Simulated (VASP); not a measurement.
F, 1 atom in the cell. It takes space group Im-3m (No. 229, cubic). Conventional cell: a = 2.740 Å, b = 2.740 Å, c = 2.740 Å, α = 90.00°, β = 90.00°, γ = 90.00°. F (site symmetry m-3m) has 14 F at 2.37 to 2.74 Å within 3.1 Å. 

```yaml
Program: VASP 6.6.1
Task: single point
Functional: PBE
Potentials_or_basis: VASP PAW PBE potentials, release 64 (F)
Cutoff: 520 eV
k_mesh: 56 × 56 × 56
Occupations: fermi-dirac, width 0.0612256 eV
Spin: no spin polarisation
Dipole_correction: no
Further_INCAR_settings: ALGO = Normal; EDIFF = 1e-07; NBANDS = 10
```

Potentials or basis: VASP PAW PBE potentials, release 64 (F).

Command:

```console
$ cat potpaw_PBE.64/F/POTCAR > POTCAR
$ mpirun -np 1 vasp_std > vasp.out
```

Hardware: 1 thread of Intel(R) Xeon(R) 6975P-C (Granite Rapids) (shared host).

**Question.** How long does it take, and how much memory?

**Answer.** Run time: 120 s on 1 thread of Intel(R) Xeon(R) 6975P-C (Granite Rapids), with other jobs on the host, peak memory 0.44 GiB. Counts: scf iterations 10, k points 4285.
